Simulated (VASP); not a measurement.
A run of VASP 6.6.1 is set up as follows.

File INCAR:

```
ALGO = Normal
EDIFF = 1E-6
EDIFFG = -0.04
ENCUT = 600
GGA = PE
IBRION = 2
ISIF = 3
ISMEAR = 0
LASPH = True
LCHARG = False
LREAL = False
LWAVE = False
NELM = 100
NSW = 90
PREC = Accurate
SIGMA = 0.1
```

Contents of KPOINTS:

```
k-points
0
Gamma
  6 6 6
```

POSCAR

```
Ge2Sb2O
1.0
   -2.2289974200      2.2289974200      5.1723809300
    2.2289974200     -2.2289974200      5.1723809300
    2.2289974200      2.2289974200     -5.1723809300
Ge Sb O
2 2 1
Direct
    0.7500000000      0.2500000000      0.5000000000
    0.2500000000      0.7500000000      0.5000000000
    0.6184212000      0.6184212000      0.0000000000
    0.3815788000      0.3815788000      0.0000000000
    0.0000000000      0.0000000000      0.0000000000
```

Potentials or basis: VASP PAW PBE potentials, release 64 (Ge_d, Sb, O).

Run with:

```console
$ cat potpaw_PBE.64/Ge_d/POTCAR potpaw_PBE.64/Sb/POTCAR potpaw_PBE.64/O/POTCAR > POTCAR
$ mpirun -np 1 vasp_std > vasp.out
```

Q: What does it give for the relaxed cell?

A: a = 8.004 Å, b = 8.004 Å, c = 8.004 Å, α = 153.53°, β = 153.53°, γ = 37.78°.

Q: What does it give for the band gap on the k mesh?

A: Zero (bands 22 and 23 overlap by 2.71 eV).

Q: What does it give for the relaxed volume?

A: 20.34 Å³/atom.

Stress tensor (GPa, compression positive):
```
0.31 0.00 0.00
0.00 0.31 0.00
0.00 0.00 0.08
```

Caveat: a cell axis changed by over 15 % at a fixed basis, so the end point is rough; spin-orbit coupling is left out, which moves the levels of the heavy elements.

The PBE cell relaxation behind this (5 atoms in its input) took 81 min on one MPI rank of virtual AMD Turin. The host was shared with other jobs.
